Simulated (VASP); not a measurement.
# Al8H in VASP: notebook, part 2 of 2

VASP 6.6.1. The steps go on from the part before.

## (4) Single point, PBE

INCAR reads:

```
SYSTEM = Al8H
PREC = Accurate
ENCUT = 520
EDIFF = 1E-6
ISMEAR = 0
SIGMA = 0.1
LREAL = Auto
LASPH = .True.
NELM = 100
ALGO = Normal
ISIF = 2
LWAVE = .False.
LCHARG = .False.
LDIPOL = .True.
IDIPOL = 3
DIPOL = 0.5 0.5 0.295
GGA = PE
NBANDS = 40
```

KPOINTS reads:

```
Automatic mesh
0
Gamma
  5 4 1
  0 0 0
```

POSCAR reads:

```
Al8H
1.0
    5.7135165837      0.0000000000      0.0000000000
    0.0000000000      8.0801326415      0.0000000000
    0.0000000000      0.0000000000     22.2432786975
Al H
16 2
Direct
    0.2500000000      0.2500000000      0.1798296040
    0.2500000000      0.7500000000      0.1798296040
    0.7500000000      0.2500000000      0.1798296040
    0.7500000000      0.7500000000      0.1798296040
    0.0000000000      0.0000000000      0.2440458181
    0.0000000000      0.5000000000      0.2440458181
    0.5000000000      0.0000000000      0.2440458181
    0.5000000000      0.5000000000      0.2440458181
    0.2500000000      0.2500000000      0.3102598702
    0.2500000000      0.7500000000      0.3102598702
    0.7500000000      0.2500000000      0.3102598702
    0.7500000000      0.7500000000      0.3102598702
    0.0000000000      0.0000000000      0.3705963860
    0.0000000000      0.5000000000      0.3705963860
    0.5000000000      0.0000000000      0.3705963860
    0.5000000000      0.5000000000      0.3705963860
    0.7500000000     -0.1639824566      0.4483726897
    0.7500000000      0.1639824566      0.4483726897
```

Potentials or basis: VASP PAW PBE potentials, release 64 (Al, H).

The run is started by

```sh
$ cat potpaw_PBE.64/Al/POTCAR potpaw_PBE.64/H/POTCAR > POTCAR
$ mpirun -np 1 vasp_std > vasp.out
```

OUTCAR:

```text
SYSTEM = Al8H
   PREC = Accurate
   ENCUT = 520
   EDIFF = 1E-6
   ISMEAR = 0
   LREAL = Auto
   LASPH = .True.
   NELM = 100
   ISIF = 2
   GGA = PE

 ion  position               nearest neighbor table
   1  0.250  0.250  0.180-   3 2.86   3 2.86   6 2.86   7 2.86   8 2.86   5 2.86   9 2.90
   2  0.250  0.750  0.180-   4 2.86   4 2.86   6 2.86   7 2.86   8 2.86   5 2.86  10 2.90
   3  0.750  0.250  0.180-   1 2.86   1 2.86   6 2.86   7 2.86   8 2.86   5 2.86  11 2.90
   4  0.750  0.750  0.180-   2 2.86   2 2.86   6 2.86   7 2.86   8 2.86   5 2.86  12 2.90
   5  0.000  0.000  0.244-  13 2.81   7 2.86   7 2.86   4 2.86   1 2.86   2 2.86   3 2.86  11 2.88
                            12 2.88   9 2.88  10 2.88
   6  0.000  0.500  0.244-  14 2.81   8 2.86   8 2.86   4 2.86   1 2.86   2 2.86   3 2.86  11 2.88
                            12 2.88   9 2.88  10 2.88
   7  0.500  0.000  0.244-  15 2.81   5 2.86   5 2.86   4 2.86   1 2.86   2 2.86   3 2.86  11 2.88
                            12 2.88   9 2.88  10 2.88
   8  0.500  0.500  0.244-  16 2.81   6 2.86   6 2.86   4 2.86   1 2.86   2 2.86   3 2.86  11 2.88
                            12 2.88   9 2.88  10 2.88
   9  0.250  0.250  0.310-  13 2.81  14 2.81  15 2.81  16 2.81  11 2.86  11 2.86   7 2.88   8 2.88
                             5 2.88   6 2.88   1 2.90
  10  0.250  0.750  0.310-  13 2.81  14 2.81  15 2.81  16 2.81  12 2.86  12 2.86   7 2.88   8 2.88
                             5 2.88   6 2.88   2 2.90
  11  0.750  0.250  0.310-  13 2.81  14 2.81  15 2.81  16 2.81   9 2.86   9 2.86   7 2.88   8 2.88
                             5 2.88   6 2.88   3 2.90
  12  0.750  0.750  0.310-  13 2.81  14 2.81  15 2.81  16 2.81  10 2.86  10 2.86   7 2.88   8 2.88
                             5 2.88   6 2.88   4 2.90
  13  0.000  0.000  0.371-   9 2.81  10 2.81  11 2.81  12 2.81   5 2.81  15 2.86  15 2.86
  14  0.000  0.500  0.371-   9 2.81  10 2.81  11 2.81  12 2.81   6 2.81  16 2.86  16 2.86
  15  0.500  0.000  0.371-   9 2.81  10 2.81  11 2.81  12 2.81   7 2.81  13 2.86  13 2.86
  16  0.500  0.500  0.371-   9 2.81  10 2.81  11 2.81  12 2.81   8 2.81  14 2.86  14 2.86
  17  0.750  0.836  0.448-
  18  0.750  0.164  0.448-

  LATTYP: Found a simple orthorhombic cell.
 ALAT       =     5.7135165837
 B/A-ratio  =     1.4142135624
 C/A-ratio  =     3.8930977747

  Lattice vectors:

 A1 = (   5.7135165837,   0.0000000000,   0.0000000000)
 A2 = (   0.0000000000,   8.0801326415,   0.0000000000)
 A3 = (   0.0000000000,   0.0000000000,  22.2432786975)

Analysis of symmetry for initial positions (statically):
=====================================================================
 Subroutine PRICEL returns:
 Original cell was already a primitive cell.

 Routine SETGRP: Setting up the symmetry group for a
 simple orthorhombic supercell.

 Subroutine GETGRP returns: Found  4 space group operations
 (whereof  2 operations were pure point group operations)
 out of a pool of  8 trial point group operations.

The static configuration has the point symmetry C_1h.
 The point group associated with its full space group is C_2v.

Analysis of symmetry for dynamics (positions and initial velocities):
=====================================================================
 Subroutine PRICEL returns:
 Original cell was already a primitive cell.

 Routine SETGRP: Setting up the symmetry group for a
 simple orthorhombic supercell.

 Subroutine GETGRP returns: Found  4 space group operations
 (whereof  2 operations were pure point group operations)
 out of a pool of  8 trial point group operations.

The dynamic configuration has the point symmetry C_1h.
 The point group associated with its full space group is C_2v.
[... 105 lines left out ...]
 SYSTEM =  Al8H
   PREC   = accura    normal or accurate (medium, high low for compatibility)
   ISTART =      0    job   : 0-new  1-cont  2-samecut
   ICHARG =      2    charge: 1-file 2-atom 10-const
   ISPIN  =      1    spin polarized calculation?
   LNONCOLLINEAR =      F non collinear calculations
   LSORBIT =      F    spin-orbit coupling
   LASPH  =      T    aspherical Exc in radial PAW
   ENCUT  =  520.0 eV  38.22 Ry    6.18 a.u.  10.62 15.02 41.36*2*pi/ulx,y,z
   NELM   =    100;   NELMIN=  2; NELMDL= -5     # of ELM steps
   EDIFF  = 0.1E-05   stopping-criterion for ELM
   LREAL  =      T    real-space projection
   EDIFFG = 0.1E-04   stopping-criterion for IOM
   NSW    =      0    number of steps for IOM
   IBRION =     -1    ionic relax: 0-MD 1-quasi-New 2-CG
   NFREE  =      0    steps in history (QN), initial steepest desc. (CG)
   ISIF   =      2    stress and relaxation
   ISYM   =      2    0-nonsym 1-usesym 2-fastsym
   POTIM  = 0.5000    time-step for ionic-motion
   TEBEG  =    0.0;   TEEND  =   0.0 temperature during run
   PSTRESS=    0.0 pullay stress
   NELECT =      50.0000    total number of electrons
   NUPDOWN=      -1.0000    fix difference up-down
   EMIN   =  10.00;   EMAX   =-10.00  energy-range for DOS
   EFERMI =   0.00;   METHOD = LEGACY
   ISMEAR =     0;   SIGMA  =   0.10  broadening in eV -4-tet -1-fermi 0-gaus
   EFERMI_NEDOS =   21; number of points for ismear=-14 and -15
   IALGO  =     38    algorithm
   IMIX   =      4    mixing-type and parameters
     AMIX     =   0.40;   BMIX     =  1.00
     AMIX_MAG =   1.60;   BMIX_MAG =  1.00
  volume/ion in A,a.u.               =      57.05       384.99
  Fermi-wavevector in a.u.,A,eV,Ry     =   0.597803  1.129683  4.862288  0.357368
  Thomas-Fermi vector in A             =   1.648667
   LORBIT       =      0    0 simple, 1 ext, 2 COOP (PROOUT), +10 PAW based schemes
   GGA     = PE    functional components
   LHFCALC =     F    Hartree Fock is set to
   AEXX    =    0.0000 exact exchange contribution
   IVDW    =     0    specifies the selected vdW correction
   LEPSILON=     F    determine dielectric tensor
   LRPA    =     F    only Hartree local field effects (RPA)
 non-spin polarized calculation
 Gauss-broadening in eV      SIGMA  =   0.10
  energy-cutoff  :      520.00
  volume of cell :     1026.88
 maximum number of plane-waves:     27706
   NGX = 21   NGY = 31   NGZ = 83

 dipolmoment           0.000000      0.000000     -0.181661 electrons x Angstroem

 number of electron      49.9999999 magnetization

 dipolmoment           0.000000      0.000000      0.284971 electrons x Angstroem

 Free energy of the ion-electron system (eV)
  ---------------------------------------------------
  ext. energy  EPLUGINS =         0.00000000
  ---------------------------------------------------
  free energy    TOTEN  =       -58.21194967 eV

  energy without entropy =      -58.15096809  energy(sigma->0) =      -58.18145888

 E-fermi :  -1.2652     XC(G=0):  -3.6804

 val. band max:       -1.2718179780   @ k =   0.4000   0.5000   0.0000
 cond. band min:      -1.2580836038   @ k =   0.2000   0.2500   0.0000
 fundamental gap:      0.0137343743
 Fermi energy:        -1.2651710113

 k-point     1 :       0.0000    0.0000    0.0000
  band No.  band energies     occupation
      1     -11.4931      2.00000
      2      -9.3269      2.00000
      3      -9.2291      2.00000
      4      -9.0660      2.00000
      5      -7.0785      2.00000
      6      -7.0405      2.00000
[... 349 lines left out ...]
     36       1.4451      0.00000
     37       1.7939      0.00000
 [bands above 37 left out]

------------------------ aborting loop because EDIFF is reached ----------------------------------------

 vacuum level on the upper side and lower side of the slab       (xc-potential included)         0.421        -0.660

  FORCE on cell =-STRESS in cart. coord.  units (eV):
  Direction    XX          YY          ZZ          XY          YZ          ZX
  --------------------------------------------------------------------------------------
  -------------------------------------------------------------------------------------
  Total      -14.4678411     -3.9158319     -5.6176993      0.0000000      0.0000000      0.0000000
  in kB      -22.5732207     -6.1096148     -8.7649266      0.0000000      0.0000000      0.0000000
  external PRESSURE =     -12.4825874 kB  Pullay stress =       0.0000000 kB

 VOLUME and BASIS-vectors are now :
 -----------------------------------------------------------------------------
  energy-cutoff  :      520.00
  volume of cell :     1026.88
      direct lattice vectors                 reciprocal lattice vectors
     5.713516584  0.000000000  0.000000000     0.175023558  0.000000000  0.000000000
     0.000000000  8.080132642  0.000000000     0.000000000  0.123760345  0.000000000
     0.000000000  0.000000000 22.243278697     0.000000000  0.000000000  0.044957401

 POSITION                                       TOTAL-FORCE (eV/Angst)
 -----------------------------------------------------------------------------------
      1.42838      2.02003      4.00000         0.000000     -0.018858      0.305945
      1.42838      6.06010      4.00000         0.000000      0.018858      0.305945
      4.28514      2.02003      4.00000         0.000000     -0.020112      0.194450
      4.28514      6.06010      4.00000         0.000000      0.020112      0.194450
      0.00000      0.00000      5.42838         0.180816      0.000000     -0.305154
      0.00000      4.04007      5.42838         0.053075      0.000000     -0.286699
[... 10 lines left out ...]
      4.28514      6.75513      9.97328         0.000000      0.298223     -1.305320
      4.28514      1.32500      9.97328         0.000000     -0.298223     -1.305320
 -----------------------------------------------------------------------------------
    total drift:                               -0.000000      0.000000     -0.012618

  FREE ENERGIE OF THE ION-ELECTRON SYSTEM (eV)
  ---------------------------------------------------
  free  energy   TOTEN  =       -58.2119496723 eV

  energy  without entropy=      -58.1509680879  energy(sigma->0) =      -58.18145888

 vacuum level on the upper side and lower side of the slab         3.805         2.696
```

It took 14 min on 1 thread of Intel Xeon Platinum 8375C at 2.90GHz (Ice Lake), shared host; peak memory 0.88 GiB.

What came out:

```
Free energy            : -58.2119 eV
Largest force          : 1.339 eV/Å
Band gap on the k mesh : zero (bands 25 and 26 overlap by 0.46 eV)
```

Forces on the atoms (eV/Å):
```
Al   0.000 -0.019  0.306
Al   0.000  0.019  0.306
Al   0.000 -0.020  0.194
Al   0.000  0.020  0.194
Al   0.181  0.000 -0.305
Al   0.053  0.000 -0.287
Al  -0.181  0.000 -0.305
Al  -0.053  0.000 -0.287
Al   0.000  0.019  0.000
Al   0.000 -0.019  0.000
Al   0.000  0.053  0.057
Al   0.000 -0.053  0.057
Al  -0.395  0.000  1.207
Al  -0.074  0.000  0.132
Al   0.395  0.000  1.207
Al   0.074  0.000  0.132
H    0.000  0.298 -1.305
H    0.000 -0.298 -1.305
```

## (5) Single point, PBE

INCAR reads:

```
  ALGO = Normal
  DIPOL = 0.5 0.5 0.289
  EDIFF = 1E-7
  ENCUT = 520
  GGA = PE
  IDIPOL = 3
  ISIF = 2
  ISMEAR = 0
  LASPH = T
  LCHARG = F
  LDIPOL = T
  LREAL = Auto
  LWAVE = F
  NBANDS = 40
  NELM = 100
  PREC = Accurate
  SIGMA = 0.1
```

KPOINTS reads:

```
k-points
0
Gamma
  5 4 1
```

POSCAR: that of step 4 with these lines changed.

```diff
@@ -24,3 +24,3 @@
     0.5000000000      0.5000000000      0.3705963860
-    0.7500000000     -0.1639824566      0.4483726897
-    0.7500000000      0.1639824566      0.4483726897
+    0.7500000000     -0.0925108576      0.3908272164
+    0.7500000000      0.0925108576      0.3908272164
```

The run is started by

```sh
$ cat potpaw_PBE.64/Al/POTCAR potpaw_PBE.64/H/POTCAR > POTCAR
$ mpirun -np 1 vasp_std > vasp.out
```

Wall time 6.5 min (1 thread of AMD EPYC 9R45 (Zen 5), shared host); peak memory 0.87 GiB.

Results (log left out):

```
Free energy            : -59.9593 eV
Largest force          : 2.447 eV/Å
Band gap on the k mesh : zero (bands 25 and 26 overlap by 0.45 eV)
```

Forces in eV/Å, atoms in the order of the input:
```
Al   0.000 -0.011  0.275
Al   0.000  0.011  0.275
Al   0.000 -0.007  0.226
Al   0.000  0.007  0.226
Al   0.106  0.000 -0.123
Al   0.009  0.000 -0.319
Al  -0.106  0.000 -0.123
Al  -0.009  0.000 -0.319
Al   0.000  0.020 -0.061
Al   0.000 -0.020 -0.061
Al   0.000  0.079  0.049
Al   0.000 -0.079  0.049
Al   1.863  0.000 -0.421
Al  -0.088  0.000 -0.012
Al  -1.863  0.000 -0.421
Al   0.088  0.000 -0.012
H    0.000 -2.416  0.386
H    0.000  2.416  0.386
```

Levels at points of the mesh, in eV from the Fermi level:
```csv
k point,band 23,band 24,band 25,band 26,band 27,band 28
"(0.00, 0.00, 0.00)",-0.87,-0.60,-0.43,-0.29,-0.28,0.71
"(0.00, 0.50, 0.00)",-0.97,-0.89,-0.36,-0.32,-0.07,0.22
```

## (6) Single point, PBE

INCAR reads:

```
PREC     = Accurate       # precision mode
ENCUT    = 520            # plane-wave cutoff, eV
EDIFF    = 1E-6           # SCF threshold, eV
ISMEAR   = 0              # smearing method
SIGMA    = 0.1            # smearing width, eV
LREAL    = Auto         
LASPH    = T              # aspherical terms in the spheres
NELM     = 60             # most SCF steps
ALGO     = Normal         # electronic algorithm
ISIF     = 2              # what is computed and relaxed
LWAVE    = F              # write WAVECAR
LCHARG   = F              # write CHGCAR
LDIPOL   = T            
IDIPOL   = 3            
DIPOL    = 0.5 0.5 0.292
GGA      = PE             # functional
NBANDS   = 40             # bands
```

KPOINTS reads:

```
Automatic mesh
0
Gamma
  5 4 1
```

POSCAR: that of step 5 with these lines changed.

```diff
@@ -24,3 +24,3 @@
     0.5000000000      0.5000000000      0.3705963860
-    0.7500000000     -0.0925108576      0.3908272164
-    0.7500000000      0.0925108576      0.3908272164
+    0.7500000000     -0.0925108576      0.4195999531
+    0.7500000000      0.0925108576      0.4195999531
```

Potentials or basis: VASP PAW PBE potentials, release 64 (Al, H).

The run is started by

```sh
$ cat potpaw_PBE.64/Al/POTCAR potpaw_PBE.64/H/POTCAR > POTCAR
$ mpirun -np 1 vasp_std > vasp.out
```

OUTCAR:

```text
PREC = Accurate
   ENCUT = 520
   EDIFF = 1E-6
   ISMEAR = 0
   LREAL = Auto
   LASPH = T
   NELM = 60
   ISIF = 2
   GGA = PE

 ion  position               nearest neighbor table
   1  0.250  0.250  0.180-   3 2.86   3 2.86   6 2.86   7 2.86   8 2.86   5 2.86   9 2.90
   2  0.250  0.750  0.180-   4 2.86   4 2.86   6 2.86   7 2.86   8 2.86   5 2.86  10 2.90
   3  0.750  0.250  0.180-   1 2.86   1 2.86   6 2.86   7 2.86   8 2.86   5 2.86  11 2.90
   4  0.750  0.750  0.180-   2 2.86   2 2.86   6 2.86   7 2.86   8 2.86   5 2.86  12 2.90
   5  0.000  0.000  0.244-  13 2.81   7 2.86   7 2.86   4 2.86   1 2.86   2 2.86   3 2.86  11 2.88
                            12 2.88   9 2.88  10 2.88
   6  0.000  0.500  0.244-  14 2.81   8 2.86   8 2.86   4 2.86   1 2.86   2 2.86   3 2.86  11 2.88
                            12 2.88   9 2.88  10 2.88
   7  0.500  0.000  0.244-  15 2.81   5 2.86   5 2.86   4 2.86   1 2.86   2 2.86   3 2.86  11 2.88
                            12 2.88   9 2.88  10 2.88
   8  0.500  0.500  0.244-  16 2.81   6 2.86   6 2.86   4 2.86   1 2.86   2 2.86   3 2.86  11 2.88
                            12 2.88   9 2.88  10 2.88
   9  0.250  0.250  0.310-  13 2.81  14 2.81  15 2.81  16 2.81  11 2.86  11 2.86   7 2.88   8 2.88
[... 589 lines left out ...]
 [bands above 37 left out]

------------------------ aborting loop because EDIFF is reached ----------------------------------------

 vacuum level on the upper side and lower side of the slab       (xc-potential included)        -0.002        -0.147

  FORCE on cell =-STRESS in cart. coord.  units (eV):
  Direction    XX          YY          ZZ          XY          YZ          ZX
  --------------------------------------------------------------------------------------
  -------------------------------------------------------------------------------------
  Total      -11.3029898     -2.1799801     -3.0349323      0.0000000      0.0000000      0.0000000
  in kB      -17.6353114     -3.4012795     -4.7352052      0.0000000      0.0000000      0.0000000
  external PRESSURE =      -8.5905987 kB  Pullay stress =       0.0000000 kB

 VOLUME and BASIS-vectors are now :
 -----------------------------------------------------------------------------
  energy-cutoff  :      520.00
  volume of cell :     1026.88
      direct lattice vectors                 reciprocal lattice vectors
     5.713516584  0.000000000  0.000000000     0.175023558  0.000000000  0.000000000
     0.000000000  8.080132642  0.000000000     0.000000000  0.123760345  0.000000000
     0.000000000  0.000000000 22.243278697     0.000000000  0.000000000  0.044957401

 POSITION                                       TOTAL-FORCE (eV/Angst)
 -----------------------------------------------------------------------------------
      1.42838      2.02003      4.00000        -0.000000      0.033938      0.256787
      1.42838      6.06010      4.00000        -0.000000     -0.033938      0.256787
      4.28514      2.02003      4.00000        -0.000000     -0.050156      0.207150
      4.28514      6.06010      4.00000        -0.000000      0.050156      0.207150
      0.00000      0.00000      5.42838         0.225448      0.000000     -0.201752
      0.00000      4.04007      5.42838         0.107952      0.000000     -0.274874
[... 10 lines left out ...]
      4.28514      7.33263      9.33328        -0.000000     -0.771362     -0.725278
      4.28514      0.74750      9.33328        -0.000000      0.771362     -0.725278
 -----------------------------------------------------------------------------------
    total drift:                               -0.000000     -0.000000     -0.013017

  FREE ENERGIE OF THE ION-ELECTRON SYSTEM (eV)
  ---------------------------------------------------
  free  energy   TOTEN  =       -59.7566288629 eV

  energy  without entropy=      -59.7068913086  energy(sigma->0) =      -59.73176009

 vacuum level on the upper side and lower side of the slab         3.297         3.113
```

stdout:

```text
POSCAR found type information on POSCAR AlH
 POSCAR found :  2 types and      18 ions
 scaLAPACK will be used
 LDA part: xc-table for (Slater+PW92), standard interpolation
 POSCAR, INCAR and KPOINTS ok, starting setup
 FFT: planning ... GRIDC
 FFT: planning ... GRID_SOFT
 FFT: planning ... GRID
 WAVECAR not read
 entering main loop
```

Run time: 6 min. Hardware: 1 thread of AMD EPYC 9R45 (Zen 5), shared host; peak memory 0.87 GiB.

What came out:

* Free energy: -59.7566 eV
* Largest force: 1.059 eV/Å
* Band gap on the k mesh: zero (bands 25 and 26 overlap by 0.35 eV)

Forces on the atoms (eV/Å):
```
Al   0.000  0.034  0.257
Al   0.000 -0.034  0.257
Al   0.000 -0.050  0.207
Al   0.000  0.050  0.207
Al   0.225  0.000 -0.202
Al   0.108  0.000 -0.275
Al  -0.225  0.000 -0.202
Al  -0.108  0.000 -0.275
Al   0.000  0.019 -0.083
Al   0.000 -0.019 -0.083
Al   0.000  0.016  0.142
Al   0.000 -0.016  0.142
Al  -0.026  0.000  0.663
Al  -0.104  0.000  0.016
Al   0.026  0.000  0.663
Al   0.104  0.000  0.016
H    0.000 -0.771 -0.725
H    0.000  0.771 -0.725
```

Levels at points of the mesh, in eV from the Fermi level:
| k point | band 22 | band 23 | band 24 | band 25 | band 26 | band 27 | band 28 | band 29 |
| --- | --- | --- | --- | --- | --- | --- | --- | --- |
| (0.00, 0.00, 0.00) | -1.19 | -0.80 | -0.60 | -0.44 | -0.25 | -0.22 | 0.45 | 0.54 |
| (0.00, 0.50, 0.00) | -0.95 | -0.94 | -0.87 | -0.33 | -0.25 | 0.03 | 0.24 | 0.28 |

## (7) Summary

| cell | gap on the mesh (eV) | largest force (eV/Å) |
| --- | --- | --- |
| as given, atomic positions A | none | 0.69 |
| as given, atomic positions B | none | 1.26 |
| as given, atomic positions C | none | 1.34 |
| as given, atomic positions D | none | 2.45 |
| as given, atomic positions E | none | 1.06 |

Alike in all rows: task single point; level PBE; potentials or basis VASP PAW PBE potentials, release 64 (Al, H); no spin polarisation; k mesh 5 × 4 × 1; cutoff (eV) 520; smearing gaussian 0.1 eV.

Total energies depend on the potentials used, so only differences within one code and one set of settings carry meaning.

The gap in the log of VASP goes by the Fermi energy; the results here count the filled bands.